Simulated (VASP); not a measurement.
## NiO: single point with r2SCAN+U

The system is NiO.

```
Ni O
1.0
     0.00000    2.10057    2.10057
     2.10057    0.00000    2.10057
     2.10057    2.10057    0.00000
Ni O
1 1
Cartesian
  0.0000 0.0000 0.0000
  2.1006 2.1006 2.1006
```

```json
{
  "Program": "VASP 6.6.1",
  "Task": "single point",
  "Functional": "r2SCAN",
  "Potentials or basis": "VASP PAW PBE potentials, release 64 (Ni_sv_GW, O)",
  "Cutoff": "770 eV",
  "k mesh": "7 × 7 × 7",
  "Occupations": "fermi-dirac, width 0.1 eV",
  "Spin": "no spin polarisation",
  "Hubbard terms": "Ni d U = 3.1 eV",
  "Dipole correction": "no",
  "Further INCAR settings": "ALGO = Normal; EDIFF = 1e-06; NBANDS = 19"
}
```

* Pressure: -14.0 GPa
* Band gap on the k mesh: zero (bands 12 and 13 overlap by 2.63 eV)

Levels at points of the mesh, in eV from the Fermi level:
| k point | band 8 | band 9 | band 10 | band 11 | band 12 | band 13 | band 14 | band 15 | band 16 | band 17 |
| --- | --- | --- | --- | --- | --- | --- | --- | --- | --- | --- |
| (0.00, 0.00, 0.00) | -3.40 | -3.13 | -3.13 | -3.13 | -1.45 | -1.45 | 1.91 | 18.37 | 19.22 | 19.22 |

Eigenvalues of the final occupation matrices:
| site | spin | trace | eigenvalues |
| --- | --- | --- | --- |
| site 1 d | 1 | 3.96 | 0.59 0.59 0.92 0.92 0.92 |
| site 1 d | 2 | 3.96 | 0.59 0.59 0.92 0.92 0.92 |

Run time: 52 s on 1 thread of Intel(R) Xeon(R) Platinum 8375C CPU @ 2.90GHz (Ice Lake) (shared host), peak memory 0.18 GiB.

Caveat: the k points lie up to 0.37 Å⁻¹ apart, too coarse for converged energies and pressures of a metal; the PAW data sets were made with another functional, which shifts forces and pressure a little; the run has no spin polarisation; U without spin polarisation on a metal has little footing. Spin polarisation is off, so any magnetic state and its effect on volume and gap are missing.
